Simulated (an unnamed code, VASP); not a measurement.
One calculation of Ga6Si, two programs

```
Ga Si
1.0
     5.04533    0.00000    0.00000
     0.00000    5.04533    0.00000
     0.00000    0.00000    5.04533
Ga Si
6 1
Direct
  0.50000 0.50000 0.20000
  0.50000 0.50000 0.80000
  0.20000 0.50000 0.50000
  0.80000 0.50000 0.50000
  0.50000 0.20000 0.50000
  0.50000 0.80000 0.50000
  0.00000 0.00000 0.00000
```

Change from the starting cell: species swapped into the CaB6 type (Pm-3m, No. 221).

Alike in both runs: task relaxation of cell and atoms; functional PBE; k mesh 4 × 4 × 4; occupations gaussian, width 0.1 eV; no spin polarisation.

|  | VASP | unnamed code |
| --- | --- | --- |
| version | VASP 6.6.1 | unnamed code |
| potentials or method | VASP PAW PBE potentials, release 64 (Ga_d, Si), cutoff 600 eV | scalar-relativistic, plane waves, PAW |
| valence electrons in the cell | 82 | 82 |

|  | VASP | unnamed code | unnamed code less VASP |
| --- | --- | --- | --- |
| gap on the k mesh at the Fermi level, each at its own relaxed structure (eV) | none | none | - |
| relaxed volume (Å³/atom) | 31.02 | 31.15 | +0.130 |
| relaxed length of the cell vector where the two differ most in proportion (Å) | 6.011 | 6.019 | +0.0084 |

A gap of «none» marks a metal or a gap that the smearing closes.

Noted on VASP's run: the volume moved by over 15 %.

Run times:

|  | VASP | unnamed code |
| --- | --- | --- |
| wall time | not given | 67 s |
| run on | 1 core | 1 thread |
| processor | AMD EPYC 9R45 (Zen 5) | Arm Neoverse V2 |
| launch command | `mpirun -np 1 vasp_std > vasp.out` | `dft run input.yaml --threads 1 --pin off --max-ram 2048MiB --backend cpu --events-out ev --progress --plain --runs-dir out` |

Each run was timed once on a shared host, so it is rough. The unnamed code's time covers its whole relaxation, of 12 steps. The unnamed code was a development build. These times show the scale of the cost.
